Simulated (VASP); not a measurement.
# EuFe (Pm-3m) in VASP: a series of runs, part 2 of 2

VASP 6.6.1. Earlier steps stand in the parts before.

**4. Single point, PBEsol, collinear spin, ferrimagnetic start**

This run uses another cell than the first one, of 19.61 Å³/atom, 1.042 times its volume.

Contents of INCAR:

```
SYSTEM = EuFe
ALGO = Normal ; EDIFF = 1E-6
ENCUT = 520 ; GGA = PS
ISIF = 2 ; ISMEAR = 0
ISPIN = 2 ; LASPH = .TRUE.
LCHARG = .FALSE. ; LMAXMIX = 6
LORBIT = 11 ; LREAL = .FALSE.
LWAVE = .FALSE. ; MAGMOM = 7.34 -2.66
NBANDS = 24 ; NELM = 150
PREC = Accurate ; SIGMA = 0.05
```

Contents of KPOINTS:

```
k-points
0
G
  8 8 8
  0 0 0
```

Contents of POSCAR:

```
EuFe
1.0
    3.3974306853      0.0000000000      0.0000000000
    0.0000000000      3.3974306853      0.0000000000
    0.0000000000      0.0000000000      3.3974306853
Eu Fe
1 1
Direct
    0.0000000000      0.0000000000      0.0000000000
    0.5000000000      0.5000000000      0.5000000000
```

Potentials or basis: VASP PAW PBE potentials, release 64 (Eu, Fe).

Run with:

```console
$ cat potpaw_PBE.64/Eu/POTCAR potpaw_PBE.64/Fe/POTCAR > POTCAR
$ mpirun -np 1 vasp_std > vasp.out
```

OUTCAR:

```text
SYSTEM = EuFe
   EDIFF = 1E-6
   ENCUT = 520
   GGA = PS
   ISIF = 2
   ISMEAR = 0
   ISPIN = 2
   LASPH = .TRUE.
   LORBIT = 11
   LREAL = .FALSE.
   NELM = 150
   PREC = Accurate

 ion  position               nearest neighbor table
   1  0.000  0.000  0.000-   2 2.94   2 2.94   2 2.94   2 2.94   2 2.94   2 2.94   2 2.94   2 2.94

   2  0.500  0.500  0.500-   1 2.94   1 2.94   1 2.94   1 2.94   1 2.94   1 2.94   1 2.94   1 2.94

  LATTYP: Found a simple cubic cell.
 ALAT       =     3.3974306853

  Lattice vectors:

 A1 = (   3.3974306853,   0.0000000000,   0.0000000000)
 A2 = (   0.0000000000,   3.3974306853,   0.0000000000)
 A3 = (   0.0000000000,   0.0000000000,   3.3974306853)

Analysis of symmetry for initial positions (statically):
=====================================================================
 Subroutine PRICEL returns:
 Original cell was already a primitive cell.

 Routine SETGRP: Setting up the symmetry group for a
 simple cubic supercell.

[... 843 lines left out ...]
  band No.  band energies     occupation
      1     -34.0674      1.00000
      2     -13.1138      1.00000
      3     -13.1138      1.00000
      4     -13.1138      1.00000
      5      -1.2862      1.00000
      6       0.8725      1.00000
[... 637 lines left out ...]
     23      13.9745      0.00000
     24      13.9770      0.00000

 [... further k-points ...]
[... 5 lines left out ...]
  --------------------------------------------------------------------------------------
  -------------------------------------------------------------------------------------
  Total       -0.0070579     -0.0070579     -0.0070579      0.0000000      0.0000000     -0.0000000
  in kB       -0.2883589     -0.2883589     -0.2883589      0.0000000      0.0000000     -0.0000000
  external PRESSURE =      -0.2883589 kB  Pullay stress =       0.0000000 kB

 VOLUME and BASIS-vectors are now :
 -----------------------------------------------------------------------------
  energy-cutoff  :      520.00
  volume of cell :       39.21
      direct lattice vectors                 reciprocal lattice vectors
     3.397430685  0.000000000  0.000000000     0.294340074  0.000000000  0.000000000
     0.000000000  3.397430685  0.000000000     0.000000000  0.294340074  0.000000000
     0.000000000  0.000000000  3.397430685     0.000000000  0.000000000  0.294340074

 POSITION                                       TOTAL-FORCE (eV/Angst)
 -----------------------------------------------------------------------------------
      0.00000      0.00000      0.00000         0.000000      0.000000      0.000000
      1.69872      1.69872      1.69872         0.000000      0.000000      0.000000
 -----------------------------------------------------------------------------------
    total drift:                                0.000000      0.000000      0.000000

  FREE ENERGIE OF THE ION-ELECTRON SYSTEM (eV)
  ---------------------------------------------------
  free  energy   TOTEN  =       -19.8584455469 eV

  energy  without entropy=      -19.8538376260  energy(sigma->0) =      -19.85614159

 total charge

# of ion       s       p       d       f       tot
--------------------------------------------------
    1        2.086   5.667   0.663   6.411  14.827
    2        0.526   0.227   6.246   0.000   6.999
--------------------------------------------------
tot          2.612   5.894   6.909   6.411  21.826

 magnetization (x)

# of ion       s       p       d       f       tot
--------------------------------------------------
    1        0.017  -0.072   0.272   6.357   6.574
    2       -0.054   0.060  -2.394   0.000  -2.389
--------------------------------------------------
tot         -0.037  -0.012  -2.123   6.357   4.186
```

stdout:

```text
POSCAR found type information on POSCAR EuFe
 POSCAR found :  2 types and       2 ions
 scaLAPACK will be used
 -----------------------------------------------------------------------------
|                                                                             |
|                                                                             |
|     You enforced a specific xc type in the INCAR file but a different       |
|     I HOPE YOU KNOW WHAT YOU ARE DOING!                                     |
|                                                                             |
 -----------------------------------------------------------------------------

 LDA part: xc-table for (Slater+PW92), standard interpolation
 POSCAR, INCAR and KPOINTS ok, starting setup
 FFT: planning ... GRIDC
 FFT: planning ... GRID_SOFT
 FFT: planning ... GRID
 WAVECAR not read
 entering main loop
```

Run time: 3 min. Hardware: 1 thread of Oxide Virtual Turin-like, shared host; peak memory 0.18 GiB.

What came out:

| Property | Result |
| --- | --- |
| Free energy | -19.8584 eV |
| Pressure | 0.0 GPa |
| Net moment | 4.74 μB per cell |
| Site moments | Eu +6.57; Fe -2.39 μB |
| Valence electrons inside the program's atomic spheres | Eu 14.83; Fe 7.00 |

Caveat: the PAW data sets were made with another functional, which shifts forces and pressure a little; spin-orbit coupling is left out, which moves the levels of the heavy elements; without U or exact exchange the f levels are misplaced, which can close gaps and shift moments and volumes. The state reached can hang on the start; a lower one may exist.

**5. Summary**

```tsv
cell	gap on the mesh (eV)	pressure (GPa)	moment (μB)
a = 3.352 Å, 2 atoms	none	2.6	4.75
a = 3.375 Å, 2 atoms	none	1.2	4.75
a = 3.397 Å, 2 atoms	none	0.0	4.74
```

Alike in all rows: task single point; level PBEsol; potentials or basis VASP PAW PBE potentials, release 64 (Eu, Fe); spin collinear, ferrimagnetic start; k mesh 8 × 8 × 8; cutoff (eV) 520; smearing gaussian 0.05 eV.

Caveats: the PAW data sets were made with another functional, which shifts forces and pressure a little; spin-orbit coupling is left out, which moves the levels of the heavy elements; without U or exact exchange the f levels are misplaced, which can close gaps and shift moments and volumes.

Absolute energies hang on the potentials; compare differences alone.
